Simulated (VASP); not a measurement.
Write the native input for VASP 6.6.1 that does the following.

```
Task                   : single point
Functional             : PBEsol
Potentials or basis    : VASP PAW PBE potentials, release 64 (In_d, Ga_d, As)
Cutoff                 : 500 eV
k mesh                 : 12 × 12 × 12
Occupations            : gaussian, width 0.15 eV
Spin                   : no spin polarisation
Dipole correction      : no
Further INCAR settings : ALGO = Normal; EDIFF = 1e-06; NBANDS = 26
```

The structure of InGaAs2 lies in POSCAR:

```
InGaAs2
1.0
    2.0247000000      1.1689610900      6.8085588006
   -2.0247000000      1.1689610900      6.8085588006
    0.0000000000     -2.3379221800      6.8085588006
In Ga As
1 1 2
Direct
    0.6243506465      0.6243506465      0.6243506465
    0.1249907377      0.1249907377      0.1249907377
    0.0052661235      0.0052661235      0.0052661235
    0.4953934923      0.4953934923      0.4953934923
```

The input as run:

INCAR

```
SYSTEM = InGaAs2
ALGO = Normal ; EDIFF = 1E-6
ENCUT = 500 ; GGA = PS
GGA_COMPAT = .FALSE. ; ISIF = 2
ISMEAR = 0 ; LASPH = .TRUE.
LCHARG = .FALSE. ; LREAL = .FALSE.
LWAVE = .FALSE. ; NBANDS = 26
NELM = 120 ; PREC = Accurate
SIGMA = 0.15
```

KPOINTS

```
k-points
0
G
  12 12 12
  0 0 0
```

Potentials or basis: VASP PAW PBE potentials, release 64 (In_d, Ga_d, As).

The run is started by

```bash
$ cat potpaw_PBE.64/In_d/POTCAR potpaw_PBE.64/Ga_d/POTCAR potpaw_PBE.64/As/POTCAR > POTCAR
$ mpirun -np 1 vasp_std > vasp.out
```

It gave:

| Quantity | Value |
| --- | --- |
| Pressure | 3.6 GPa |
| Largest force | 0.353 eV/Å |
| Band gap on the k mesh | zero (filled and empty bands touch) |

Caveat: the cell stands under pressure; semilocal functionals underestimate gaps, and a narrow one can read as zero; the PAW data sets were made with another functional, which shifts forces and pressure a little; spin-orbit coupling is left out, which moves the levels of the heavy elements.

It took 30 min on 1 thread of Oxide Virtual Turin-like Processor, on a shared host, peak memory 0.72 GiB.
